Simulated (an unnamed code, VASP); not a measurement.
One calculation of Tl, two programs

The input INCAR:

```
SYSTEM = Tl
ALGO = Normal ; EDIFF = 1E-7
EDIFFG = -0.005 ; ENCUT = 600
GGA = PS ; IBRION = 2
ISIF = 3 ; ISMEAR = -1
LASPH = .True. ; LCHARG = .False.
LREAL = .False. ; LWAVE = .False.
NELM = 80 ; NSW = 80
PREC = Accurate ; SIGMA = 0.05
```

File KPOINTS:

```
k-points
0
Gamma
  9 9 5
  0 0 0
```

The input POSCAR:

```
Tl
1.0
    3.4560000000      0.0000000000      0.0000000000
   -1.7280000000      2.9929837955      0.0000000000
    0.0000000000      0.0000000000      5.5250000000
Tl
2
Direct
    0.6666666667      0.3333333333      0.7500000000
    0.3333333333      0.6666666667      0.2500000000
```

Contents of input.yaml:

```yaml
crystal:
  lattice:
    - [3.456, 0.0, 0.0]
    - [-1.728, 2.9929837955, 0.0]
    - [0.0, 0.0, 5.525]
  atoms:
    - { symbol: Tl, position: [0.6666666667, 0.3333333333, 0.75] }
    - { symbol: Tl, position: [0.3333333333, 0.6666666667, 0.25] }
kpoints:
  mp_grid: { grid: [9, 9, 5] }
scf:
  occupations: { method: fermi_dirac, width: 0.05 }
hamiltonian:
  xc: pbesol
  pseudopotentials: { kind: all_electron, lapw: { basis_error: 0.001 } }
output:
  forces: true
  stress: true
relax:
  f_tol: 0.005
  max_steps: 60
  cell: {}
```

Alike in both runs: task relaxation of cell and atoms; functional PBEsol; k mesh 9 × 9 × 5; occupations fermi-dirac, width 0.05 eV; no spin polarisation.

|  | VASP | unnamed code |
| --- | --- | --- |
| version | VASP 6.6.1 | unnamed code |
| potentials or method | VASP PAW PBE potentials, release 64 (Tl_d), cutoff 600 eV | all-electron LAPW, scalar-relativistic |

VASP gave:

| Quantity | Value |
| --- | --- |
| relaxed volume (Å³/atom) | 28.62 |
| relaxed length of the cell vector where the two differ most in proportion (Å) | 3.401 |

Question: Which values does the unnamed code return?

Answer: Relaxed volume (Å³/atom): 28.65; relaxed length of the cell vector where the two differ most in proportion (Å): 3.403.

VASP's potentials were made for PBE, not for PBEsol. The unnamed code ran all-electron here, and VASP with PAW potentials.

Spin-orbit coupling is off throughout.

How long it took:

|  | VASP | unnamed code |
| --- | --- | --- |
| wall time | not given | 138 s |
| run on | 1 core | 1 thread |
| processor | Intel Xeon Platinum 8488C (Sapphire Rapids) | AMD EPYC (Zen 3) |
| launch command | `mpirun -np 1 vasp_std > vasp.out` | `dft run input.yaml --threads 1 --pin off --max-ram 3072MiB --backend cpu --events-out ev --progress --plain --runs-dir out` |

Each run was timed once on a shared host, so it is rough. The unnamed code's time covers its whole relaxation, of 6 steps. The unnamed code was a development build. These times show the scale of the cost.
